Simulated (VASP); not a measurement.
A run of VASP 6.6.1 is set up as follows.

INCAR

```
SYSTEM = ZnF2
ALGO     = Normal         ! electronic algorithm
EDIFF    = 1E-6           ! SCF threshold, eV
ENCUT    = 600            ! plane-wave cutoff, eV
GGA      = PE             ! functional
GGA_COMPAT= .False.      
ISIF     = 2              ! what is computed and relaxed
ISMEAR   = -1             ! smearing method
LASPH    = .True.         ! aspherical terms in the spheres
LCHARG   = .True.         ! write CHGCAR
LELF     = .True.         ! ELF
LREAL    = .False.        ! projectors in reciprocal space
LVHAR    = .True.       
LWAVE    = .False.        ! write WAVECAR
NBANDS   = 20             ! bands
NELM     = 120            ! most SCF steps
PREC     = Accurate       ! precision mode
SIGMA    = 0.02           ! smearing width, eV
```

KPOINTS

```
k-points
0
Gamma
  10 10 10
  0 0 0
```

POSCAR

```
ZnF2
1.0
    0.0000000000      2.5391029452      2.5391029452
    2.5391029452      0.0000000000      2.5391029452
    2.5391029452      2.5391029452      0.0000000000
Zn F
1 2
Direct
    0.0000000000      0.0000000000      0.0000000000
    0.2500000000      0.2500000000      0.2500000000
    0.7500000000      0.7500000000      0.7500000000
```

Potentials or basis: VASP PAW PBE potentials, release 64 (Zn, F).

Launch:

```bash
$ cat potpaw_PBE.64/Zn/POTCAR potpaw_PBE.64/F/POTCAR > POTCAR
$ mpirun -np 1 vasp_std > vasp.out
```

Estimate the pressure.

0.2 GPa.

Predict the band gap on the k mesh.

3.27 eV (least direct gap 4.00 eV).

Caveat: the structure was generated, so it needn't be the stable form of ZnF2. A k mesh can miss the band edges.

The PBE single point behind this (3 atoms in its input) needed 29 s on one MPI rank of Intel Xeon Platinum 8488C (Sapphire Rapids). The host was shared, so the time is rough.
